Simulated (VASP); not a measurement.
# OsSe (F-43m) in VASP: single point with r2SCAN

Aim: the single point of OsSe with r2SCAN.

All numbers are computed with VASP 6.6.1; they aren't measurements. Logs are shortened: lines on timing, memory, paths and dates and some standing lists are left out, and cuts for length are marked.

## 1. The cell of the first run

It takes space group F-43m (No. 216, cubic). The conventional cell has a = 5.369 Å, b = 5.369 Å, c = 5.369 Å, α = 90.00°, β = 90.00°, γ = 90.00°. Os (site symmetry -43m) has 4 Se at 2.32 Å within 3.1 Å. Within 3.1 Å of Se (site symmetry -43m) lie 4 Os at 2.32 Å.

## 2. Single point, r2SCAN

Contents of POSCAR:

```
OsSe
1.0
    0.0000000000      2.6846663300      2.6846663300
    2.6846663300      0.0000000000      2.6846663300
    2.6846663300      2.6846663300      0.0000000000
Os Se
1 1
Direct
    0.0000000000      0.0000000000      0.0000000000
    0.2500000000      0.2500000000      0.2500000000
```

Contents of INCAR.step1:

```
SYSTEM = OsSe
PREC = Accurate ; ENCUT = 660
ISMEAR = 1 ; SIGMA = 0.2221
LREAL = .FALSE. ; LASPH = .TRUE.
NELM = 120 ; NBANDS = 14
GGA = PE ; ALGO = Normal
EDIFF = 1E-5 ; LWAVE = .TRUE.
LCHARG = .FALSE. ; GGA_COMPAT = .FALSE.
```

Contents of INCAR.step2:

```
SYSTEM = OsSe
PREC = Accurate ; ENCUT = 660
EDIFF = 1E-6 ; ISMEAR = 1
SIGMA = 0.2221 ; LREAL = .FALSE.
LASPH = .TRUE. ; NELM = 120
ALGO = Normal ; ISIF = 2
LWAVE = .FALSE. ; LCHARG = .TRUE.
METAGGA = R2SCAN ; LMIXTAU = .TRUE.
LELF = .TRUE. ; LVHAR = .TRUE.
NBANDS = 14 ; ISTART = 1
GGA_COMPAT = .FALSE.
```

Contents of KPOINTS:

```
regular mesh
0
G
  6 6 6
  0 0 0
```

Potentials or basis: VASP PAW PBE potentials, release 64 (Os, Se).

Launch:

```bash
$ cat potpaw_PBE.64/Os/POTCAR potpaw_PBE.64/Se/POTCAR > POTCAR
$ cp INCAR.step1 INCAR
$ mpirun -np 1 vasp_std > vasp.out
$ cp INCAR.step2 INCAR
$ mpirun -np 1 vasp_std > vasp.out
```

OUTCAR:

```text
SYSTEM = OsSe
   PREC = Accurate
   ENCUT = 660
   EDIFF = 1E-6
   ISMEAR = 1
   LREAL = .FALSE.
   LASPH = .TRUE.
   NELM = 120
   ISIF = 2
   METAGGA = R2SCAN
   ISTART = 1

 ion  position               nearest neighbor table
   1  0.000  0.000  0.000-   2 2.32   2 2.32   2 2.32   2 2.32
   2  0.250  0.250  0.250-   1 2.32   1 2.32   1 2.32   1 2.32

  LATTYP: Found a face centered cubic cell.
 ALAT       =     5.3693326600

  Lattice vectors:

 A1 = (   0.0000000000,   2.6846663300,   2.6846663300)
 A2 = (   2.6846663300,   0.0000000000,   2.6846663300)
 A3 = (   2.6846663300,   2.6846663300,   0.0000000000)

Analysis of symmetry for initial positions (statically):
=====================================================================
 Subroutine PRICEL returns:
 Original cell was already a primitive cell.

 Routine SETGRP: Setting up the symmetry group for a
 face centered cubic supercell.

 Subroutine GETGRP returns: Found 24 space group operations
 (whereof 24 operations were pure point group operations)
 out of a pool of 48 trial point group operations.

The static configuration has the point symmetry T_d .

Analysis of symmetry for dynamics (positions and initial velocities):
=====================================================================
 Subroutine PRICEL returns:
 Original cell was already a primitive cell.

 Routine SETGRP: Setting up the symmetry group for a
 face centered cubic supercell.

 Subroutine GETGRP returns: Found 24 space group operations
 (whereof 24 operations were pure point group operations)
 out of a pool of 48 trial point group operations.

The dynamic configuration has the point symmetry T_d .

 Subroutine INISYM returns: Found 24 space group operations
 (whereof 24 operations are pure point group operations),
 and found     1 'primitive' translations

----------------------------------------------------------------------------------------

                                     Primitive cell

  volume of cell :      38.6991

  direct lattice vectors                    reciprocal lattice vectors
     0.000000000  2.684666330  2.684666330    -0.186242884  0.186242884  0.186242884
     2.684666330  0.000000000  2.684666330     0.186242884 -0.186242884  0.186242884
     2.684666330  2.684666330  0.000000000     0.186242884  0.186242884 -0.186242884

  length of vectors
     3.796691534  3.796691534  3.796691534     0.322582138  0.322582138  0.322582138

  position of ions in fractional coordinates (direct lattice)
     0.000000000  0.000000000  0.000000000
     0.250000000  0.250000000  0.250000000

  ion indices of the primitive-cell ions
   primitive index   ion index
                 1           1
                 2           2

----------------------------------------------------------------------------------------

 KPOINTS: regular mesh

Automatic generation of k-mesh.
 Grid dimensions read from file:
 generate k-points for:    6    6    6

 Generating k-lattice:

  Cartesian coordinates                     Fractional coordinates (reciprocal lattice)
    -0.031040481  0.031040481  0.031040481     0.166666667  0.000000000  0.000000000
     0.031040481 -0.031040481  0.031040481     0.000000000  0.166666667  0.000000000
     0.031040481  0.031040481 -0.031040481     0.000000000  0.000000000  0.166666667

  Length of vectors
     0.053763690  0.053763690  0.053763690

  Shift w.r.t. Gamma in fractional coordinates (k-lattice)
     0.000000000  0.000000000  0.000000000

 Subroutine IBZKPT returns following result:
 ===========================================

 Found     16 irreducible k-points:

 Following reciprocal coordinates:
            Coordinates               Weight
  0.000000  0.000000  0.000000      1.000000
  0.166667  0.000000  0.000000      8.000000
  0.333333  0.000000  0.000000      8.000000
  0.500000  0.000000  0.000000      4.000000
  0.166667  0.166667  0.000000      6.000000
  0.333333  0.166667  0.000000     24.000000
[... 8 lines left out ...]
 -0.333333  0.333333  0.166667     24.000000
 -0.333333  0.500000  0.166667     12.000000
   k-points           NKPTS =     16   k-points in BZ     NKDIM =     16   number of bands    NBANDS=     14
   number of dos      NEDOS =    301   number of ions     NIONS =      2
   total plane-waves  NPLWV =  32768
   dimension x,y,z NGX =    32 NGY =   32 NGZ =   32
   dimension x,y,z NGXF=    64 NGYF=   64 NGZF=   64
   ions per type =               1   1
   NGX,Y,Z   is equivalent  to a cutoff of  14.01, 14.01, 14.01 a.u.
   NGXF,Y,Z  is equivalent  to a cutoff of  28.02, 28.02, 28.02 a.u.
 SYSTEM =  OsSe
   PREC   = accura    normal or accurate (medium, high low for compatibility)
   ISTART =      1    job   : 0-new  1-cont  2-samecut
   ICHARG =      0    charge: 1-file 2-atom 10-const
   ISPIN  =      1    spin polarized calculation?
   LNONCOLLINEAR =      F non collinear calculations
   LSORBIT =      F    spin-orbit coupling
   LASPH  =      T    aspherical Exc in radial PAW
   ENCUT  =  660.0 eV  48.51 Ry    6.96 a.u.   7.95  7.95  7.95*2*pi/ulx,y,z
   NELM   =    120;   NELMIN=  2; NELMDL=  0     # of ELM steps
   EDIFF  = 0.1E-05   stopping-criterion for ELM
   LREAL  =      F    real-space projection
   EDIFFG = 0.1E-04   stopping-criterion for IOM
   NSW    =      0    number of steps for IOM
   IBRION =     -1    ionic relax: 0-MD 1-quasi-New 2-CG
   NFREE  =      0    steps in history (QN), initial steepest desc. (CG)
   ISIF   =      2    stress and relaxation
   ISYM   =      2    0-nonsym 1-usesym 2-fastsym
   POTIM  = 0.5000    time-step for ionic-motion
   TEBEG  =    0.0;   TEEND  =   0.0 temperature during run
   PSTRESS=    0.0 pullay stress
   NELECT =      14.0000    total number of electrons
   NUPDOWN=      -1.0000    fix difference up-down
   EMIN   =  10.00;   EMAX   =-10.00  energy-range for DOS
   EFERMI =   0.00;   METHOD = LEGACY
   ISMEAR =     1;   SIGMA  =   0.22  broadening in eV -4-tet -1-fermi 0-gaus
   EFERMI_NEDOS =   21; number of points for ismear=-14 and -15
   IALGO  =     38    algorithm
   IMIX   =      4    mixing-type and parameters
     AMIX     =   0.40;   BMIX     =  1.00
     AMIX_MAG =   1.60;   BMIX_MAG =  1.00
  volume/ion in A,a.u.               =      19.35       130.58
  Fermi-wavevector in a.u.,A,eV,Ry     =   1.166498  2.204361 18.513675  1.360717
  Thomas-Fermi vector in A             =   2.303010
   LORBIT       =      0    0 simple, 1 ext, 2 COOP (PROOUT), +10 PAW based schemes
   METAGGA = R2SCAN    functional components
   LHFCALC =     F    Hartree Fock is set to
   AEXX    =    0.0000 exact exchange contribution
   IVDW    =     0    specifies the selected vdW correction
   LEPSILON=     F    determine dielectric tensor
   LRPA    =     F    only Hartree local field effects (RPA)
 non-spin polarized calculation
 Methfessel and Paxton  Order N= 1 SIGMA  =   0.22
  energy-cutoff  :      660.00
  volume of cell :       38.70
 maximum number of plane-waves:      1524
   NGX = 15   NGY = 15   NGZ = 15

 number of electron      14.0000000 magnetization

 Free energy of the ion-electron system (eV)
  ---------------------------------------------------
  ext. energy  EPLUGINS =         0.00000000
  ---------------------------------------------------
  free energy    TOTEN  =       -65.93905185 eV

  energy without entropy =      -65.92230505  energy(sigma->0) =      -65.93346958

 E-fermi :   6.4407     XC(G=0): -11.7680

 val. band max:        6.3475785200   @ k =  -0.3333   0.3333   0.0000
 cond. band min:       6.4537690313   @ k =   0.3333   0.1667   0.0000
 fundamental gap:      0.1061905113
 Fermi energy:         6.4407180876

 k-point     1 :       0.0000    0.0000    0.0000
  band No.  band energies     occupation
      1     -10.7941      2.00000
      2      -0.5111      2.00000
      3      -0.5111      2.00000
      4      -0.5111      2.00000
      5       3.8662      2.00000
      6       3.8662      2.00000
      7       7.6055     -0.00000
      8      10.6596     -0.00000
      9      10.6596     -0.00000
     10      10.6596     -0.00000
     11      13.8530      0.00000
     12      13.8530      0.00000
     13      13.8530      0.00000
     14      18.8445      0.00000

 k-point     2 :       0.1667    0.0000    0.0000
  band No.  band energies     occupation
      1     -10.5509      2.00000
      2      -0.8526      2.00000
      3      -0.3703      2.00000
      4      -0.3703      2.00000
      5       3.7989      2.00000
      6       3.7989      2.00000
      7       8.1653     -0.00000
      8       9.3508     -0.00000
      9      10.2150     -0.00000
     10      10.2150     -0.00000
     11      13.1532      0.00000
     12      14.2736      0.00000
     13      14.2736      0.00000
     14      19.3287      0.00000

 k-point     3 :       0.3333    0.0000    0.0000
  band No.  band energies     occupation
      1     -10.0290      2.00000
      2      -1.2739      2.00000
      3      -0.1333      2.00000
      4      -0.1333      2.00000
      5       3.9583      2.00000
      6       3.9583      2.00000
      7       5.8796      2.00206
      8       8.8614     -0.00000
      9       8.8614     -0.00000
     10       9.8890     -0.00000
     11      13.9470      0.00000
     12      15.2794      0.00000
     13      15.2794      0.00000
     14      19.1667      0.00000
[... 188 lines left out ...]
 k-point    15 :      -0.3333    0.3333    0.1667
  band No.  band energies     occupation
      1      -9.4768      2.00000
      2      -0.9472      2.00000
      3      -0.6396      2.00000
      4       0.6446      2.00000
      5       3.2415      2.00000
      6       4.0265      2.00000
      7       4.7624      2.00000
      8       6.4751      0.74176
      9       7.5440     -0.00000
     10      12.7342      0.00000
     11      14.2626      0.00000
     12      14.8421      0.00000
     13      17.0510      0.00000
     14      19.8552      0.00000

 k-point    16 :      -0.3333    0.5000    0.1667
  band No.  band energies     occupation
      1      -9.3816      2.00000
      2      -1.4863      2.00000
      3      -0.0248      2.00000
      4       0.9994      2.00000
      5       3.1363      2.00000
      6       3.8778      2.00000
      7       4.6616      2.00000
      8       5.9552      2.00838
      9       7.0551     -0.00065
     10      13.3938      0.00000
     11      13.8848      0.00000
     12      15.9663      0.00000
     13      16.3583      0.00000
     14      21.1067      0.00000

------------------------ aborting loop because EDIFF is reached ----------------------------------------

  FORCE on cell =-STRESS in cart. coord.  units (eV):
  Direction    XX          YY          ZZ          XY          YZ          ZX
  --------------------------------------------------------------------------------------
  -------------------------------------------------------------------------------------
  Total        2.7551695      2.7551695      2.7551695      0.0000000     -0.0000000      0.0000000
  in kB      114.0664600    114.0664600    114.0664600      0.0000000     -0.0000000      0.0000000
  external PRESSURE =     114.0664600 kB  Pullay stress =       0.0000000 kB

 VOLUME and BASIS-vectors are now :
 -----------------------------------------------------------------------------
  energy-cutoff  :      660.00
  volume of cell :       38.70
      direct lattice vectors                 reciprocal lattice vectors
     0.000000000  2.684666330  2.684666330    -0.186242884  0.186242884  0.186242884
     2.684666330  0.000000000  2.684666330     0.186242884 -0.186242884  0.186242884
     2.684666330  2.684666330  0.000000000     0.186242884  0.186242884 -0.186242884

 POSITION                                       TOTAL-FORCE (eV/Angst)
 -----------------------------------------------------------------------------------
      0.00000      0.00000      0.00000        -0.000000     -0.000000     -0.000000
      1.34233      1.34233      1.34233         0.000000      0.000000      0.000000
 -----------------------------------------------------------------------------------
    total drift:                                0.000000      0.000000      0.000000

  FREE ENERGIE OF THE ION-ELECTRON SYSTEM (eV)
  ---------------------------------------------------
  free  energy   TOTEN  =       -65.9390518472 eV

  energy  without entropy=      -65.9223050483  energy(sigma->0) =      -65.93346958
```

It took 53 s on 1 thread of Intel Xeon 8481C, shared host; peak memory 0.19 GiB.

Results:

| Quantity | Value |
| --- | --- |
| Free energy | -65.9391 eV |
| Pressure | 11.4 GPa |
| Band gap on the k mesh | zero (bands 7 and 8 overlap by 2.92 eV) |

Levels at points of the mesh, in eV from the Fermi level:
```
           k point  band 5  band 6  band 7  band 8  band 9  band 10
(0.00, 0.00, 0.00)   -2.57   -2.57    1.16    4.22    4.22     4.22
(0.50, 0.00, 0.00)   -2.16   -2.16   -1.85    1.51    1.51     3.47
(0.50, 0.50, 0.00)   -3.15   -2.08   -1.69   -0.73   -0.73     6.34
```

Caveat: the cell stands under pressure; the PAW data sets were made with another functional, which shifts forces and pressure a little; spin-orbit coupling is left out, which moves the levels of the heavy elements.

The gap in the log of VASP goes by the Fermi energy; the results here count the filled bands.